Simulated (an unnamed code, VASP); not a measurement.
One calculation of Si48H18O, two programs

```
CELL_PARAMETERS angstrom
7.68059 7.68059 0.00000
-7.68059 7.68059 0.00000
0.00000 0.00000 23.42765
ATOMIC_POSITIONS crystal
Si 0.69898 0.29775 0.40758
Si 0.82054 0.68022 0.41009
Si 0.06248 0.94205 0.40883
Si 0.30511 0.19194 0.43055
Si 0.96681 0.53625 0.44084
Si 0.21731 0.78642 0.42472
Si 0.45940 0.03076 0.44418
Si 0.55171 0.44534 0.41728
Si 0.88011 0.38968 0.37703
Si 0.87768 0.87302 0.37485
Si 0.13552 0.12611 0.37512
Si 0.37549 0.36339 0.37719
Si 0.11542 0.62488 0.37833
Si 0.37509 0.88968 0.37636
Si 0.60489 0.11654 0.37934
Si 0.62752 0.62112 0.37521
Si 0.00095 0.25241 0.32263
Si 0.00651 0.74873 0.31344
Si 0.25053 0.99821 0.31289
Si 0.49951 0.24832 0.31511
Si 0.24850 0.49820 0.32427
Si 0.49874 0.75416 0.32272
Si 0.74421 0.00167 0.32267
Si 0.75149 0.49831 0.31336
Si 0.87310 0.12635 0.26463
Si 0.87744 0.62533 0.25778
Si 0.12506 0.87661 0.25660
Si 0.37525 0.12454 0.25730
Si 0.12636 0.37493 0.26296
Si 0.37420 0.62490 0.26495
Si 0.62570 0.87370 0.26254
Si 0.62241 0.37464 0.25856
Si 0.75032 0.24948 0.20302
Si 0.74979 0.75075 0.20234
Si 0.99648 0.00328 0.20284
Si 0.24906 0.25123 0.20222
Si 0.00266 0.49810 0.20222
Si 0.25188 0.74801 0.20272
Si 0.50170 0.99768 0.20212
Si 0.49719 0.50227 0.20317
Si 0.87500 0.37500 0.14551
Si 0.87500 0.87500 0.14551
Si 0.12500 0.12500 0.14551
Si 0.37500 0.37500 0.14551
Si 0.12500 0.62500 0.14551
Si 0.37500 0.87500 0.14551
Si 0.62500 0.12500 0.14551
Si 0.62500 0.62500 0.14551
H 0.95163 0.29837 0.10671
H 0.79837 0.45163 0.10671
H 0.95163 0.79837 0.10671
H 0.79837 0.95163 0.10671
H 0.20163 0.04837 0.10671
H 0.04837 0.20163 0.10671
H 0.45163 0.29837 0.10671
H 0.29837 0.45163 0.10671
H 0.20163 0.54837 0.10671
H 0.04837 0.70163 0.10671
H 0.45163 0.79837 0.10671
H 0.29837 0.95163 0.10671
H 0.70163 0.04837 0.10671
H 0.54837 0.20163 0.10671
H 0.70163 0.54837 0.10671
H 0.54837 0.70163 0.10671
H 0.31112 0.80989 0.50942
H 0.25620 0.23485 0.48725
O 0.25077 0.75429 0.49269
```

Alike in both runs: task single point; functional PBEsol; k mesh 1 × 1 × 1; occupations gaussian, width 0.03 eV; no spin polarisation.

|  | VASP | unnamed code |
| --- | --- | --- |
| version | VASP 6.6.1 | unnamed code |
| potentials or method | VASP PAW PBE potentials, release 64 (Si, H, O) | scalar-relativistic, plane waves, PAW |
| plane-wave cutoff (eV) | 520 | 420 |
| valence electrons in the cell | 216 | 216 |

```csv
,VASP,unnamed code,unnamed code less VASP
rms of the force components (eV/Å),0.086,0.087,+0.0007
```

VASP's potentials were made for PBE, not for PBEsol. The functional is the same, so the differences come from potentials, cutoffs and numerics.

Time and hardware:

|  | VASP | unnamed code |
| --- | --- | --- |
| wall time | not given | 6.8 s |
| run on | 1 core | 4 threads |
| processor | virtual AMD Turin | AMD EPYC 7R13 (Zen 3) |
| GPUs | none | 1 NVIDIA H100 GPU |
| launch command | `mpirun -np 1 vasp_gam > vasp.out` | not recorded |

Each run was timed once on a host shared with other jobs, which can slow it. A time includes anything else that the run computed. The unnamed code was a development build. These times show the scale of the cost.
